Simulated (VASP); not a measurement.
## Se: single point with PBE

Crystal: Se.

```
Se
1.0
     2.31624    0.00000    0.00000
    -1.15812    2.00592    0.00000
     0.00000    0.00000    2.15532
Se
1
Direct
  0.00000 0.00000 0.00000
```

This isn't the form of Se at room conditions, which is trigonal, of chains.

| Item | Value |
| --- | --- |
| Program | VASP 6.6.1 |
| Task | single point |
| Functional | PBE |
| Potentials or basis | VASP PAW PBE potentials, release 64 (Se) |
| Cutoff | 500 eV |
| k mesh | 16 × 16 × 15 |
| Occupations | gaussian, width 0.005 eV |
| Spin | no spin polarisation |

The pressure is 281.6 GPa. The band gap on the k mesh is zero (bands 3 and 4 overlap by 18.31 eV).

Stress tensor (GPa, compression positive):
```
281.14   0.00   0.00
  0.00 281.14   0.00
  0.00   0.00 282.44
```

Levels at points of the mesh, in eV from the Fermi level:
```
           k point  band 1  band 2  band 3  band 4  band 5  band 6  band 7
(0.00, 0.00, 0.00)  -26.36    4.08    6.52    6.52    7.25   13.03   13.03
(0.50, 0.00, 0.00)  -18.10  -15.66   -0.38    4.73   10.65   17.34   17.92
```

It took 16 s on 1 thread of Intel(R) Xeon(R) Processor (Emerald Rapids), on a shared host, peak memory 0.13 GiB.

Caveat: the cell stands under pressure.
